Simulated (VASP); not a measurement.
# InGaSe (P-6m2) in VASP: further runs

InGaSe is run at these levels: PBE; tasks: single point, relaxation of cell and atoms.

Everything below comes from runs of VASP 6.6.1. Logs are shortened: lines on timing, memory, paths and dates and some standing lists are left out, and cuts for length are marked.

### Step 1. The cell of the first run

The structure is hexagonal, space group P-6m2 (No. 187). The conventional cell has a = 4.663 Å, b = 4.663 Å, c = 4.283 Å, α = 90.00°, β = 90.00°, γ = 120.00°. In (site symmetry -6m2) has 6 Ga at 3.44 Å and 6 Se at 3.44 Å and 8 In at 4.28 to 4.66 Å within 4.7 Å. Ga (site symmetry -6m2) has 3 Se at 2.69 Å and 6 In at 3.44 Å within 3.6 Å. Se (site symmetry -6m2) has 3 Ga at 2.69 Å and 6 In at 3.44 Å within 3.6 Å.

The cell was generated, and may not be a known phase.

### Step 2. Single point, PBE

File INCAR:

```
SYSTEM = InGaSe
PREC = Accurate ; ENCUT = 500
EDIFF = 1E-6 ; ISMEAR = 0
SIGMA = 0.15 ; LREAL = .False.
LASPH = .True. ; NELM = 120
ALGO = Normal ; ISIF = 2
LWAVE = .False. ; LCHARG = .False.
GGA = PE ; NBANDS = 23
GGA_COMPAT = .False.
```

File KPOINTS:

```
Automatic mesh
0
Gamma
  4 4 3
  0 0 0
```

File POSCAR:

```
InGaSe
1.0
    4.6632671496      0.0000000030      0.0000000000
   -2.3316335774      4.0385078147      0.0000000000
    0.0000000000      0.0000000000      4.2826623375
In Ga Se
1 1 1
Direct
    0.0000000000      0.0000000000      0.0000000000
    0.6666666667      0.3333333333      0.5000000000
    0.3333333333      0.6666666667      0.5000000000
```

Potentials or basis: VASP PAW PBE potentials, release 64 (In_d, Ga_d, Se).

Command:

```
$ cat potpaw_PBE.64/In_d/POTCAR potpaw_PBE.64/Ga_d/POTCAR potpaw_PBE.64/Se/POTCAR > POTCAR
$ mpirun -np 1 vasp_std > vasp.out
```

OUTCAR:

```text
SYSTEM = InGaSe
   PREC = Accurate
   ENCUT = 500
   EDIFF = 1E-6
   ISMEAR = 0
   LREAL = .False.
   LASPH = .True.
   NELM = 120
   ISIF = 2
   GGA = PE

 ion  position               nearest neighbor table
   1  0.000  0.000  0.000-   2 3.44   2 3.44   2 3.44   2 3.44   2 3.44   2 3.44
   2  0.667  0.333  0.500-   3 2.69   3 2.69   3 2.69   1 3.44   1 3.44   1 3.44   1 3.44   1 3.44
                             1 3.44
   3  0.333  0.667  0.500-   2 2.69   2 2.69   2 2.69

  LATTYP: Found a hexagonal cell.
 ALAT       =     4.6632671496
 C/A-ratio  =     0.9183823702

  Lattice vectors:

 A1 = (   4.6632671496,   0.0000000030,   0.0000000000)
 A2 = (  -2.3316335774,   4.0385078147,   0.0000000000)
 A3 = (   0.0000000000,   0.0000000000,   4.2826623375)

Analysis of symmetry for initial positions (statically):
=====================================================================
 Subroutine PRICEL returns:
 Original cell was already a primitive cell.

 Routine SETGRP: Setting up the symmetry group for a
 hexagonal supercell.

 Subroutine GETGRP returns: Found 12 space group operations
 (whereof 12 operations were pure point group operations)
 out of a pool of 24 trial point group operations.

The static configuration has the point symmetry D_3h.

Analysis of symmetry for dynamics (positions and initial velocities):
=====================================================================
 Subroutine PRICEL returns:
 Original cell was already a primitive cell.

 Routine SETGRP: Setting up the symmetry group for a
 hexagonal supercell.

 Subroutine GETGRP returns: Found 12 space group operations
 (whereof 12 operations were pure point group operations)
 out of a pool of 24 trial point group operations.

The dynamic configuration has the point symmetry D_3h.

 Subroutine INISYM returns: Found 12 space group operations
 (whereof 12 operations are pure point group operations),
 and found     1 'primitive' translations

----------------------------------------------------------------------------------------

                                     Primitive cell

  volume of cell :      80.6538

  direct lattice vectors                    reciprocal lattice vectors
     4.663267150  0.000000003  0.000000000     0.214441928  0.123808105  0.000000000
    -2.331633577  4.038507815  0.000000000    -0.000000000  0.247616210  0.000000000
     0.000000000  0.000000000  4.282662337     0.000000000  0.000000000  0.233499613

  length of vectors
     4.663267150  4.663267150  4.282662337     0.247616210  0.247616210  0.233499613

  position of ions in fractional coordinates (direct lattice)
     0.000000000  0.000000000  0.000000000
     0.666666667  0.333333333  0.500000000
     0.333333333  0.666666667  0.500000000

  ion indices of the primitive-cell ions
   primitive index   ion index
                 1           1
                 2           2
                 3           3

----------------------------------------------------------------------------------------

 KPOINTS: Automatic mesh

Automatic generation of k-mesh.
 Grid dimensions read from file:
 generate k-points for:    4    4    3

 Generating k-lattice:

  Cartesian coordinates                     Fractional coordinates (reciprocal lattice)
     0.053610482  0.030952026  0.000000000     0.250000000  0.000000000  0.000000000
    -0.000000000  0.061904053  0.000000000     0.000000000  0.250000000  0.000000000
     0.000000000  0.000000000  0.077833204     0.000000000  0.000000000  0.333333333

  Length of vectors
     0.061904053  0.061904053  0.077833204

  Shift w.r.t. Gamma in fractional coordinates (k-lattice)
     0.000000000  0.000000000  0.000000000

 Subroutine IBZKPT returns following result:
 ===========================================

 Found      8 irreducible k-points:

 Following reciprocal coordinates:
            Coordinates               Weight
  0.000000  0.000000  0.000000      1.000000
  0.250000 -0.000000  0.000000      6.000000
  0.500000 -0.000000  0.000000      3.000000
  0.250000  0.250000  0.000000      6.000000
  0.000000  0.000000  0.333333      2.000000
  0.250000 -0.000000  0.333333     12.000000
  0.500000 -0.000000  0.333333      6.000000
  0.250000  0.250000  0.333333     12.000000
   k-points           NKPTS =      8   k-points in BZ     NKDIM =      8   number of bands    NBANDS=     23
   number of dos      NEDOS =    301   number of ions     NIONS =      3
   total plane-waves  NPLWV =  41472
   dimension x,y,z NGX =    36 NGY =   36 NGZ =   32
   dimension x,y,z NGXF=    72 NGYF=   72 NGZF=   64
   ions per type =               1   1   1
   NGX,Y,Z   is equivalent  to a cutoff of  12.83, 12.83, 12.42 a.u.
   NGXF,Y,Z  is equivalent  to a cutoff of  25.67, 25.67, 24.84 a.u.
 SYSTEM =  InGaSe
   PREC   = accura    normal or accurate (medium, high low for compatibility)
   ISTART =      0    job   : 0-new  1-cont  2-samecut
   ICHARG =      2    charge: 1-file 2-atom 10-const
   ISPIN  =      1    spin polarized calculation?
   LNONCOLLINEAR =      F non collinear calculations
   LSORBIT =      F    spin-orbit coupling
   LASPH  =      T    aspherical Exc in radial PAW
   ENCUT  =  500.0 eV  36.75 Ry    6.06 a.u.   8.50  8.50  7.81*2*pi/ulx,y,z
   NELM   =    120;   NELMIN=  2; NELMDL= -5     # of ELM steps
   EDIFF  = 0.1E-05   stopping-criterion for ELM
   LREAL  =      F    real-space projection
   EDIFFG = 0.1E-04   stopping-criterion for IOM
   NSW    =      0    number of steps for IOM
   IBRION =     -1    ionic relax: 0-MD 1-quasi-New 2-CG
   NFREE  =      0    steps in history (QN), initial steepest desc. (CG)
   ISIF   =      2    stress and relaxation
   ISYM   =      2    0-nonsym 1-usesym 2-fastsym
   POTIM  = 0.5000    time-step for ionic-motion
   TEBEG  =    0.0;   TEEND  =   0.0 temperature during run
   PSTRESS=    0.0 pullay stress
   NELECT =      32.0000    total number of electrons
   NUPDOWN=      -1.0000    fix difference up-down
   EMIN   =  10.00;   EMAX   =-10.00  energy-range for DOS
   EFERMI =   0.00;   METHOD = LEGACY
   ISMEAR =     0;   SIGMA  =   0.15  broadening in eV -4-tet -1-fermi 0-gaus
   EFERMI_NEDOS =   21; number of points for ismear=-14 and -15
   IALGO  =     38    algorithm
   IMIX   =      4    mixing-type and parameters
     AMIX     =   0.40;   BMIX     =  1.00
     AMIX_MAG =   1.60;   BMIX_MAG =  1.00
  volume/ion in A,a.u.               =      26.88       181.43
  Fermi-wavevector in a.u.,A,eV,Ry     =   1.202956  2.273258 19.689039  1.447104
  Thomas-Fermi vector in A             =   2.338723
   LORBIT       =      0    0 simple, 1 ext, 2 COOP (PROOUT), +10 PAW based schemes
   GGA     = PE    functional components
   LHFCALC =     F    Hartree Fock is set to
   AEXX    =    0.0000 exact exchange contribution
   IVDW    =     0    specifies the selected vdW correction
   LEPSILON=     F    determine dielectric tensor
   LRPA    =     F    only Hartree local field effects (RPA)
 non-spin polarized calculation
 Gauss-broadening in eV      SIGMA  =   0.15
  energy-cutoff  :      500.00
  volume of cell :       80.65
 maximum number of plane-waves:      2085
 NGX is ok and might be reduce to    36
   NGX = 17   NGY = 17   NGZ = 15

 number of electron      32.0000019 magnetization

 Free energy of the ion-electron system (eV)
  ---------------------------------------------------
  ext. energy  EPLUGINS =         0.00000000
  ---------------------------------------------------
  free energy    TOTEN  =        -9.24419024 eV

  energy without entropy =       -9.22703794  energy(sigma->0) =       -9.23561409

 E-fermi :   4.5458     XC(G=0):  -9.4613

 val. band max:        4.1811735150   @ k =   0.0000   0.0000   0.3333
 cond. band min:       4.6182965351   @ k =   0.2500   0.2500   0.3333
 fundamental gap:      0.4371230201
 Fermi energy:         4.5458387094

 k-point     1 :       0.0000    0.0000    0.0000
  band No.  band energies     occupation
      1     -10.5803      2.00000
      2     -10.5302      2.00000
      3     -10.5302      2.00000
      4     -10.4989      2.00000
      5     -10.4989      2.00000
      6     -10.0020      2.00000
[... 15 lines left out ...]
     22      11.5594      0.00000
     23      11.7142      0.00000

 k-point     2 :       0.2500   -0.0000    0.0000
  band No.  band energies     occupation
      1     -10.5891      2.00000
      2     -10.5242      2.00000
      3     -10.5214      2.00000
      4     -10.5011      2.00000
      5     -10.4990      2.00000
      6     -10.0003      2.00000
[... 15 lines left out ...]
     22      10.6220      0.00000
     23      10.8362      0.00000

 k-point     3 :       0.5000   -0.0000    0.0000
  band No.  band energies     occupation
      1     -10.6031      2.00000
      2     -10.5182      2.00000
      3     -10.5087      2.00000
      4     -10.5033      2.00000
      5     -10.4995      2.00000
      6      -9.9987      2.00000
[... 15 lines left out ...]
     22      10.5639      0.00000
     23      10.9570      0.00000

 k-point     4 :       0.2500    0.2500    0.0000
  band No.  band energies     occupation
      1     -10.5998      2.00000
      2     -10.5214      2.00000
      3     -10.5103      2.00000
      4     -10.5066      2.00000
      5     -10.4962      2.00000
      6      -9.9979      2.00000
[... 15 lines left out ...]
     22      10.7906      0.00000
     23      11.7077      0.00000

 k-point     5 :       0.0000    0.0000    0.3333
  band No.  band energies     occupation
      1     -10.5693      2.00000
      2     -10.5365      2.00000
      3     -10.5365      2.00000
      4     -10.5023      2.00000
      5     -10.5023      2.00000
      6      -9.9777      2.00000
[... 15 lines left out ...]
     22       8.8268      0.00000
     23      11.0562      0.00000

 k-point     6 :       0.2500   -0.0000    0.3333
  band No.  band energies     occupation
      1     -10.5892      2.00000
      2     -10.5278      2.00000
      3     -10.5153      2.00000
      4     -10.5021      2.00000
      5     -10.5014      2.00000
      6     -10.0027      2.00000
[... 15 lines left out ...]
     22      10.7981      0.00000
     23      12.7399      0.00000

 k-point     7 :       0.5000   -0.0000    0.3333
  band No.  band energies     occupation
      1     -10.5988      2.00000
      2     -10.5186      2.00000
      3     -10.5020      2.00000
      4     -10.5018      2.00000
      5     -10.5009      2.00000
      6     -10.0298      2.00000
[... 15 lines left out ...]
     22      10.9878      0.00000
     23      13.0864      0.00000

 k-point     8 :       0.2500    0.2500    0.3333
  band No.  band energies     occupation
      1     -10.5946      2.00000
      2     -10.5200      2.00000
      3     -10.5038      2.00000
      4     -10.5029      2.00000
      5     -10.4996      2.00000
      6     -10.0242      2.00000
[... 15 lines left out ...]
     22      11.3221      0.00000
     23      12.9277      0.00000

------------------------ aborting loop because EDIFF is reached ----------------------------------------

  FORCE on cell =-STRESS in cart. coord.  units (eV):
  Direction    XX          YY          ZZ          XY          YZ          ZX
  --------------------------------------------------------------------------------------
  -------------------------------------------------------------------------------------
  Total       -0.2315230     -0.2315230     -0.3252256      0.0000000      0.0000000      0.0000000
  in kB       -4.5991715     -4.5991715     -6.4605615      0.0000000      0.0000000      0.0000000
  external PRESSURE =      -5.2196348 kB  Pullay stress =       0.0000000 kB

 VOLUME and BASIS-vectors are now :
 -----------------------------------------------------------------------------
  energy-cutoff  :      500.00
  volume of cell :       80.65
      direct lattice vectors                 reciprocal lattice vectors
     4.663267150  0.000000003  0.000000000     0.214441928  0.123808105  0.000000000
    -2.331633577  4.038507815  0.000000000    -0.000000000  0.247616210  0.000000000
     0.000000000  0.000000000  4.282662337     0.000000000  0.000000000  0.233499613

 POSITION                                       TOTAL-FORCE (eV/Angst)
 -----------------------------------------------------------------------------------
      0.00000      0.00000      0.00000         0.000000     -0.000000      0.000000
      2.33163      1.34617      2.14133         0.000000     -0.000000      0.000000
     -0.00000      2.69234      2.14133        -0.000000      0.000000      0.000000
 -----------------------------------------------------------------------------------
    total drift:                               -0.000001      0.000000      0.000000

  FREE ENERGIE OF THE ION-ELECTRON SYSTEM (eV)
  ---------------------------------------------------
  free  energy   TOTEN  =        -9.2441902370 eV

  energy  without entropy=       -9.2270379395  energy(sigma->0) =       -9.23561409
```

It used 14 s of CPU time on 1 thread of Intel Xeon 8481C, with other jobs on the host.

Results:

| Property | Result |
| --- | --- |
| Free energy | -9.2442 eV |
| Pressure | -0.5 GPa |
| Band gap on the k mesh | zero (bands 16 and 17 overlap by 0.17 eV) |

Stress tensor (GPa, compression positive):
```
-0.46  0.00  0.00
 0.00 -0.46  0.00
 0.00  0.00 -0.65
```

Caveat: the k points lie up to 0.49 Å⁻¹ apart; spin-orbit coupling is left out, which moves the levels of the heavy elements.

### Step 3. Single point, PBE

This run uses another cell than the first one, of 27.01 Å³/atom.

File INCAR:

```
SYSTEM = InGaSe
ALGO = Normal
EDIFF = 1E-6
ENCUT = 500
GGA = PE
GGA_COMPAT = .FALSE.
ISIF = 2
ISMEAR = 0
LASPH = .TRUE.
LCHARG = .FALSE.
LREAL = .FALSE.
LWAVE = .FALSE.
NBANDS = 23
NELM = 120
PREC = Accurate
SIGMA = 0.15
```

File KPOINTS:

```
k-points
0
G
  4 4 3
  0 0 0
```

File POSCAR:

```
InGaSe
1.0
    4.5837198466      0.0000000029      0.0000000000
   -2.2918599258      3.9696178295      0.0000000000
    0.0000000000      0.0000000000      4.4528441013
In Ga Se
1 1 1
Direct
    0.6666666667      0.3333333333      0.0000000000
    0.3333333333      0.6666666667      0.5000000000
    0.0000000000      0.0000000000      0.5000000000
```

Potentials or basis: VASP PAW PBE potentials, release 64 (In_d, Ga_d, Se).

Command:

```
$ cat potpaw_PBE.64/In_d/POTCAR potpaw_PBE.64/Ga_d/POTCAR potpaw_PBE.64/Se/POTCAR > POTCAR
$ mpirun -np 1 vasp_std > vasp.out
```

Wall time 15 s (1 thread of Intel Xeon 8481C, shared host); peak memory 0.2 GiB.

It converged, with:

* Free energy: -9.2273 eV
* Pressure: 0.1 GPa
* Band gap on the k mesh: 0.14 eV (least direct gap 0.87 eV)

Stress tensor (GPa, compression positive):
```
 0.54  0.00  0.00
 0.00  0.54  0.00
 0.00  0.00 -0.65
```

Levels at points of the mesh, in eV from the valence-band top:
| k point | band 14 | band 15 | band 16 | band 17 | band 18 | band 19 |
| --- | --- | --- | --- | --- | --- | --- |
| (0.00, 0.00, 0.00) | -3.31 | -3.22 | -2.04 | 0.72 | 0.72 | 3.02 |
| (0.50, 0.00, 0.00) | -4.12 | -2.22 | 0.00 | 1.24 | 1.62 | 3.45 |

Caveat: the k points lie up to 0.47 Å⁻¹ apart; spin-orbit coupling is left out, which moves the levels of the heavy elements. A k mesh can miss the band edges.

### Step 4. Relaxation of cell and atoms, PBE

This run uses another cell than the first one, of 25.87 Å³/atom.

File INCAR:

```
SYSTEM = InGaSe
PREC     = Accurate       ! precision mode
ENCUT    = 500            ! plane-wave cutoff, eV
EDIFF    = 1E-7           ! SCF threshold, eV
ISMEAR   = 0              ! smearing method
SIGMA    = 0.15           ! smearing width, eV
LREAL    = .FALSE.        ! projectors in reciprocal space
LASPH    = .TRUE.         ! aspherical terms in the spheres
NELM     = 120            ! most SCF steps
ALGO     = Normal         ! electronic algorithm
ISIF     = 3              ! what is computed and relaxed
LWAVE    = .FALSE.        ! write WAVECAR
LCHARG   = .FALSE.        ! write CHGCAR
GGA      = PE             ! functional
IBRION   = 2              ! ionic algorithm
NSW      = 36             ! ionic steps
EDIFFG   = -0.08          ! ionic threshold
GGA_COMPAT= .FALSE.      
NELMIN   = 4
```

File KPOINTS:

```
regular mesh
0
G
  4 4 3
  0 0 0
```

File POSCAR:

```
InGaSe
1.0
    4.4531134300      0.0000000000      0.0000000000
   -2.2265567200      3.8565093600      0.0000000000
    0.0000000000      0.0000000000      4.5198609100
In Ga Se
1 1 1
Direct
    0.0000000000      0.0000000000      0.0000000000
    0.6666666700      0.3333333300      0.5000000000
    0.3333333300      0.6666666700      0.5000000000
```

Command:

```
$ cat potpaw_PBE.64/In_d/POTCAR potpaw_PBE.64/Ga_d/POTCAR potpaw_PBE.64/Se/POTCAR > POTCAR
$ mpirun -np 1 vasp_std > vasp.out
```

Run time: 81 s. Hardware: 1 thread of Intel Xeon 8481C, shared host; peak memory 0.2 GiB.

It converged, with:

- Free energy: -9.2467 eV
- Relaxed volume: 26.34 Å³/atom
- Relaxed cell: a = 4.654 Å, b = 4.654 Å, c = 4.213 Å, α = 90.00°, β = 90.00°, γ = 120.00°
- Space group after relaxing (to 0.1 Å): P-6m2 (No. 187)
- Energy gained by relaxing: 24.8 meV/atom
- Ionic steps: 7
- Pressure after relaxing: 0.0 GPa
- Band gap on the k mesh: zero (bands 16 and 17 overlap by 0.25 eV)

The path:
```tsv
step	energy change (eV)	largest force (eV/Å)	pressure (GPa)	volume (Å³)
1	0.0000	0.0000	2.41	77.62
2	-0.0467	0.0000	0.04	82.06
3	-0.0473	0.0000	-0.29	82.76
4	-0.0473	0.0000	-0.23	82.65
5	-0.0506	0.0000	-0.21	82.30
6	-0.0604	0.0000	-0.17	81.24
7	-0.0743	0.0000	-0.05	79.02
```

Final structure:
```cif
data_structure
_symmetry_space_group_name_H-M 'P 1'
_symmetry_Int_Tables_number 1
_cell_length_a 4.6535
_cell_length_b 4.6535
_cell_length_c 4.2134
_cell_angle_alpha 90.000
_cell_angle_beta 90.000
_cell_angle_gamma 120.000
_cell_volume 79.02
loop_
_atom_site_label
_atom_site_type_symbol
_atom_site_fract_x
_atom_site_fract_y
_atom_site_fract_z
_atom_site_occupancy
In1 In 0.00000 0.00000 0.00000 1
Ga1 Ga 0.66667 0.33333 0.50000 1
Se1 Se 0.33333 0.66667 0.50000 1
```

Levels at points of the mesh, in eV from the Fermi level:
```tsv
k point	band 12	band 13	band 14	band 15	band 16	band 17	band 18	band 19	band 20
(0.00, 0.00, 0.00)	-5.75	-3.23	-3.23	-2.71	-1.79	0.49	0.49	3.38	4.01
(0.50, 0.00, 0.00)	-7.68	-4.24	-4.19	-1.82	0.32	1.83	2.09	3.55	4.59
```

Caveat: the k points lie up to 0.50 Å⁻¹ apart in the final cell; spin-orbit coupling is left out, which moves the levels of the heavy elements.

### Step 5. Summary

```tsv
task	cell	gap on the mesh (eV)	pressure (GPa)
single point	a = 4.663, b = 4.663, c = 4.283 Å, angles 90.0, 90.0, 120.0°, 3 atoms	none	-0.5
single point	a = 4.584, b = 4.584, c = 4.453 Å, angles 90.0, 90.0, 120.0°, 3 atoms	0.14	0.1
relaxation of cell and atoms	relaxed from a = 4.453, b = 4.453, c = 4.520 Å, angles 90.0, 90.0, 120.0°, 3 atoms	none	0.0
```

Alike in all rows: level PBE; potentials or basis VASP PAW PBE potentials, release 64 (In_d, Ga_d, Se); no spin polarisation; k mesh 4 × 4 × 3; cutoff (eV) 500; smearing gaussian 0.15 eV.

Caveats: all runs use coarse meshes; spin-orbit coupling is left out, which moves the levels of the heavy elements.

Total energies depend on the potentials used, so only differences within one code and one set of settings carry meaning.

The gap in the log of VASP goes by the Fermi energy; the results here count the filled bands.